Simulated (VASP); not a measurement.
# Si (P6_3/mmc) in VASP: notebook

Si is run at these levels: HSE06; tasks: single point.

Program: VASP 6.6.1. These are calculated values, not measurements. Logs are shortened: lines on timing, memory, paths and dates and some standing lists are left out, and cuts for length are marked.

### 1 The cell of the first run

The structure is hexagonal, space group P6_3/mmc (No. 194). The conventional cell has a = 3.832 Å, b = 3.832 Å, c = 6.278 Å, α = 90.00°, β = 90.00°, γ = 120.00°. Within 3.1 Å of Si (site symmetry 3m) lie 4 Si at 2.35 Å.

This isn't the form of Si at room conditions, which is diamond.

### 2 Single point, HSE06 (uniaxial z strain -1.0%)

File POSCAR:

```
Si
1.0
    3.8321295590      0.0000000000      0.0000000000
   -1.9160647795      3.3187215487      0.0000000000
    0.0000000000      0.0000000000      6.2778046918
Si
4
Direct
    0.3333333333      0.6666666667     -0.0000494591
    0.6666666667      0.3333333333      0.4999505409
    0.3333333333      0.6666666667      0.3750494591
    0.6666666667      0.3333333333      0.8750494591
```

File INCAR.step1:

```
SYSTEM = Si
PREC = Accurate ; ENCUT = 520
EDIFF = 1E-5 ; ISMEAR = 0
SIGMA = 0.01 ; LREAL = .False.
LASPH = .True. ; NELM = 100
ALGO = Normal ; ISIF = 2
LWAVE = .True. ; LCHARG = .False.
NBANDS = 16 ; GGA = PE
```

File INCAR.step2:

```
SYSTEM = Si
PREC = Accurate ; ENCUT = 520
EDIFF = 1E-7 ; ISMEAR = 0
SIGMA = 0.01 ; LREAL = .False.
LASPH = .True. ; NELM = 100
ALGO = Normal ; ISIF = 2
LWAVE = .False. ; LCHARG = .False.
GGA = PE ; LHFCALC = .True.
HFSCREEN = 0.2079 ; PRECFOCK = Normal
NBANDS = 16 ; ISTART = 1
```

File KPOINTS:

```
regular mesh
0
Gamma
  6 6 4
  0 0 0
```

Potentials or basis: VASP PAW PBE potentials, release 64 (Si).

The run is started by

```bash
$ cat potpaw_PBE.64/Si/POTCAR > POTCAR
$ cp INCAR.step1 INCAR
$ mpirun -np 1 vasp_std > vasp.out
$ cp INCAR.step2 INCAR
$ mpirun -np 1 vasp_std > vasp.out
```

OUTCAR:

```text
SYSTEM = Si
   PREC = Accurate
   ENCUT = 520
   EDIFF = 1E-7
   ISMEAR = 0
   LREAL = .False.
   LASPH = .True.
   NELM = 100
   ISIF = 2
   GGA = PE
   LHFCALC = .True.
   HFSCREEN = 0.2079
   PRECFOCK = Normal
   ISTART = 1

 ion  position               nearest neighbor table
   1  0.333  0.667  1.000-   4 2.35   4 2.35   4 2.35   3 2.35
   2  0.667  0.333  0.500-   3 2.35   3 2.35   3 2.35   4 2.35
   3  0.333  0.667  0.375-   2 2.35   2 2.35   2 2.35   1 2.35
   4  0.667  0.333  0.875-   1 2.35   1 2.35   1 2.35   2 2.35

  LATTYP: Found a hexagonal cell.
 ALAT       =     3.8321295590
 C/A-ratio  =     1.6382026221

  Lattice vectors:

 A1 = (   3.8321295590,   0.0000000000,   0.0000000000)
 A2 = (  -1.9160647795,   3.3187215487,   0.0000000000)
 A3 = (   0.0000000000,   0.0000000000,   6.2778046918)

Analysis of symmetry for initial positions (statically):
=====================================================================
 Subroutine PRICEL returns:
 Original cell was already a primitive cell.

 Routine SETGRP: Setting up the symmetry group for a
 hexagonal supercell.

 Subroutine GETGRP returns: Found 24 space group operations
 (whereof  6 operations were pure point group operations)
 out of a pool of 24 trial point group operations.

The static configuration has the point symmetry C_3v.
 The point group associated with its full space group is D_6h.

Analysis of symmetry for dynamics (positions and initial velocities):
=====================================================================
 Subroutine PRICEL returns:
 Original cell was already a primitive cell.

 Routine SETGRP: Setting up the symmetry group for a
 hexagonal supercell.

 Subroutine GETGRP returns: Found 24 space group operations
 (whereof  6 operations were pure point group operations)
 out of a pool of 24 trial point group operations.

The dynamic configuration has the point symmetry C_3v.
 The point group associated with its full space group is D_6h.

 Subroutine INISYM returns: Found 24 space group operations
 (whereof  6 operations are pure point group operations),
 and found     1 'primitive' translations

----------------------------------------------------------------------------------------

                                     Primitive cell

  volume of cell :      79.8397

  direct lattice vectors                    reciprocal lattice vectors
     3.832129559  0.000000000  0.000000000     0.260951511  0.150660425  0.000000000
    -1.916064780  3.318721549  0.000000000     0.000000000  0.301320851  0.000000000
     0.000000000  0.000000000  6.277804692     0.000000000  0.000000000  0.159291352

  length of vectors
     3.832129559  3.832129559  6.277804692     0.301320851  0.301320851  0.159291352

  position of ions in fractional coordinates (direct lattice)
     0.333333333  0.666666667  0.999950541
     0.666666667  0.333333333  0.499950541
     0.333333333  0.666666667  0.375049459
     0.666666667  0.333333333  0.875049459

  ion indices of the primitive-cell ions
   primitive index   ion index
                 1           1
                 2           2
                 3           3
                 4           4

----------------------------------------------------------------------------------------

 KPOINTS: regular mesh

Automatic generation of k-mesh.
 Grid dimensions read from file:
 generate k-points for:    6    6    4

 Generating k-lattice:

  Cartesian coordinates                     Fractional coordinates (reciprocal lattice)
     0.043491919  0.025110071  0.000000000     0.166666667  0.000000000  0.000000000
     0.000000000  0.050220142  0.000000000     0.000000000  0.166666667  0.000000000
     0.000000000  0.000000000  0.039822838     0.000000000  0.000000000  0.250000000

  Length of vectors
     0.050220142  0.050220142  0.039822838

  Shift w.r.t. Gamma in fractional coordinates (k-lattice)
     0.000000000  0.000000000  0.000000000

 Subroutine IBZKPT returns following result:
 ===========================================

 Found     21 irreducible k-points:

 Following reciprocal coordinates:
            Coordinates               Weight
  0.000000  0.000000  0.000000      1.000000
  0.166667  0.000000  0.000000      6.000000
  0.333333 -0.000000  0.000000      6.000000
  0.500000  0.000000  0.000000      3.000000
  0.166667  0.166667  0.000000      6.000000
  0.333333  0.166667  0.000000     12.000000
[... 13 lines left out ...]
  0.333333  0.166667  0.500000     12.000000
  0.333333  0.333333  0.500000      2.000000
   k-points           NKPTS =     21   k-points in BZ     NKDIM =    144   number of bands    NBANDS=     16
   number of dos      NEDOS =    301   number of ions     NIONS =      4
   total plane-waves  NPLWV =  43200
   dimension x,y,z NGX =    30 NGY =   30 NGZ =   48
   dimension x,y,z NGXF=    60 NGYF=   60 NGZF=   96
   ions per type =               4
   NGX,Y,Z   is equivalent  to a cutoff of  13.01, 13.01, 12.71 a.u.
   NGXF,Y,Z  is equivalent  to a cutoff of  26.03, 26.03, 25.42 a.u.
 SYSTEM =  Si
   PREC   = accura    normal or accurate (medium, high low for compatibility)
   ISTART =      1    job   : 0-new  1-cont  2-samecut
   ICHARG =      0    charge: 1-file 2-atom 10-const
   ISPIN  =      1    spin polarized calculation?
   LNONCOLLINEAR =      F non collinear calculations
   LSORBIT =      F    spin-orbit coupling
   LASPH  =      T    aspherical Exc in radial PAW
   ENCUT  =  520.0 eV  38.22 Ry    6.18 a.u.   7.13  7.13 11.67*2*pi/ulx,y,z
   NELM   =    100;   NELMIN=  2; NELMDL=  0     # of ELM steps
   EDIFF  = 0.1E-06   stopping-criterion for ELM
   LREAL  =      F    real-space projection
   EDIFFG = 0.1E-05   stopping-criterion for IOM
   NSW    =      0    number of steps for IOM
   IBRION =     -1    ionic relax: 0-MD 1-quasi-New 2-CG
   NFREE  =      0    steps in history (QN), initial steepest desc. (CG)
   ISIF   =      2    stress and relaxation
   ISYM   =      3    0-nonsym 1-usesym 2-fastsym
   POTIM  = 0.5000    time-step for ionic-motion
   TEBEG  =    0.0;   TEEND  =   0.0 temperature during run
   PSTRESS=    0.0 pullay stress
   NELECT =      16.0000    total number of electrons
   NUPDOWN=      -1.0000    fix difference up-down
   EMIN   =  10.00;   EMAX   =-10.00  energy-range for DOS
   EFERMI =   0.00;   METHOD = LEGACY
   ISMEAR =     0;   SIGMA  =   0.01  broadening in eV -4-tet -1-fermi 0-gaus
   EFERMI_NEDOS =   21; number of points for ismear=-14 and -15
   IALGO  =     38    algorithm
   IMIX   =      1    mixing-type and parameters
     AMIX     =   0.40;   BMIX     =  1.00
     AMIX_MAG =   1.60;   BMIX_MAG =  1.00
  volume/ion in A,a.u.               =      19.96       134.70
  Fermi-wavevector in a.u.,A,eV,Ry     =   0.958021  1.810398 12.487496  0.917805
  Thomas-Fermi vector in A             =   2.087092
   LORBIT       =      0    0 simple, 1 ext, 2 COOP (PROOUT), +10 PAW based schemes
   GGA     = PE    functional components
   LHFCALC =     T    Hartree Fock is set to
   PRECFOCK=normal    Normal, Fast or Accurate (Low or Medium for compatibility)
   ENCUT4O =  -1.0   cutoff for four orbital integrals eV
   NKREDX  =     1    reduce k-point grid by
   NKREDY  =     1    reduce k-point grid by
   NKREDZ  =     1    reduce k-point grid by
   AEXX    =    0.2500 exact exchange contribution
   HFSCREEN=    0.2079 screening length (either q_TF or 0.3 A-1)
   HFSCREENC=   0.2079 screening length for correlation (either q_TF or 0.3 A-1)
   ENCUTFOCK=  -1.0 apply spherical cutoff to Coloumb kernel
   IVDW    =     0    specifies the selected vdW correction
   LEPSILON=     F    determine dielectric tensor
   LRPA    =     F    only Hartree local field effects (RPA)
 non-spin polarized calculation
 Gauss-broadening in eV      SIGMA  =   0.01
  energy-cutoff  :      520.00
  volume of cell :       79.84
 maximum number of plane-waves:      2180
 NGX is ok and might be reduce to    30

 number of electron      16.0000000 magnetization

 Free energy of the ion-electron system (eV)
  ---------------------------------------------------
  ext. energy  EPLUGINS =         0.00000000
  ---------------------------------------------------
  free energy    TOTEN  =       -25.03262588 eV

  energy without entropy =      -25.03262588  energy(sigma->0) =      -25.03262588

 E-fermi :   5.8838     XC(G=0):  -7.8514

 val. band max:        5.7727959805   @ k =   0.0000   0.0000   0.0000
 cond. band min:       6.7015772784   @ k =   0.5000   0.0000   0.0000
 fundamental gap:      0.9287812978
 Fermi energy:         5.8837961660

 k-point     1 :       0.0000    0.0000    0.0000
  band No.  band energies     occupation
      1      -7.8222      2.00000
      2      -5.2078      2.00000
      3      -2.2271      2.00000
      4       4.0513      2.00000
      5       4.0513      2.00000
      6       5.4683      2.00000
[... 8 lines left out ...]
     15      10.8346      0.00000
     16      12.5685      0.00000

 k-point     2 :       0.1667    0.0000    0.0000
  band No.  band energies     occupation
      1      -7.4659      2.00000
      2      -4.8410      2.00000
      3      -2.0651      2.00000
      4       2.0474      2.00000
      5       3.4667      2.00000
      6       3.8066      2.00000
[... 8 lines left out ...]
     15      12.0477      0.00000
     16      12.2723      0.00000

 k-point     3 :       0.3333   -0.0000    0.0000
  band No.  band energies     occupation
      1      -6.4471      2.00000
      2      -3.7830      2.00000
      3      -2.4013      2.00000
      4       0.3722      2.00000
      5       0.9702      2.00000
      6       2.6719      2.00000
[... 8 lines left out ...]
     15      13.7505      0.00000
     16      13.8265      0.00000
[... 305 lines left out ...]
 k-point    20 :       0.3333    0.1667    0.5000
  band No.  band energies     occupation
      1      -4.7156      2.00000
      2      -4.7156      2.00000
      3      -1.8298      2.00000
      4      -1.8298      2.00000
      5       1.8429      2.00000
      6       1.8429      2.00000
[... 8 lines left out ...]
     15      13.5480      0.00000
     16      13.5480      0.00000

 k-point    21 :       0.3333    0.3333    0.5000
  band No.  band energies     occupation
      1      -3.9754      2.00000
      2      -3.9754      2.00000
      3      -2.4644      2.00000
      4      -2.4644      2.00000
      5       0.8636      2.00000
      6       0.8636      2.00000
[... 8 lines left out ...]
     15      12.9313      0.00000
     16      12.9313      0.00000

------------------------ aborting loop because EDIFF is reached ----------------------------------------

  FORCE on cell =-STRESS in cart. coord.  units (eV):
  Direction    XX          YY          ZZ          XY          YZ          ZX
  --------------------------------------------------------------------------------------
  -------------------------------------------------------------------------------------
  Total       -0.0172264     -0.0172264      0.7444790      0.0000000     -0.0000000      0.0000000
  in kB       -0.3456895     -0.3456895     14.9397821      0.0000000     -0.0000000      0.0000000
  external PRESSURE =       4.7494677 kB  Pullay stress =       0.0000000 kB

 VOLUME and BASIS-vectors are now :
 -----------------------------------------------------------------------------
  energy-cutoff  :      520.00
  volume of cell :       79.84
      direct lattice vectors                 reciprocal lattice vectors
     3.832129559  0.000000000  0.000000000     0.260951511  0.150660425  0.000000000
    -1.916064780  3.318721549  0.000000000     0.000000000  0.301320851  0.000000000
     0.000000000  0.000000000  6.277804692     0.000000000  0.000000000  0.159291352

 POSITION                                       TOTAL-FORCE (eV/Angst)
 -----------------------------------------------------------------------------------
     -0.00000      2.21248      6.27749         0.000000      0.000000     -0.021050
      1.91606      1.10624      3.13859         0.000000     -0.000000     -0.021050
     -0.00000      2.21248      2.35449        -0.000000      0.000000      0.021050
      1.91606      1.10624      5.49339        -0.000000      0.000000      0.021050
 -----------------------------------------------------------------------------------
    total drift:                                0.000000     -0.000000     -0.000000

  FREE ENERGIE OF THE ION-ELECTRON SYSTEM (eV)
  ---------------------------------------------------
  free  energy   TOTEN  =       -25.0326258836 eV

  energy  without entropy=      -25.0326258836  energy(sigma->0) =      -25.03262588
```

Wall time 2 h (1 thread of Oxide Virtual Turin-like, shared host); peak memory 0.29 GiB.

Results:

```
Free energy            : -25.0326 eV
Pressure               : 0.5 GPa
Largest force          : 0.021 eV/Å
Band gap on the k mesh : 0.93 eV (least direct gap 1.63 eV)
```

Forces in eV/Å, atoms in the order of the input:
```
Si   0.000  0.000 -0.021
Si   0.000  0.000 -0.021
Si   0.000  0.000  0.021
Si   0.000  0.000  0.021
```

Caveat: the cell differs from its parent crystal (uniaxial z strain -1.0%); the PAW data sets were made with another functional, which shifts forces and pressure a little. A k mesh can miss the band edges.

(Part 1 of 2 ends here.)
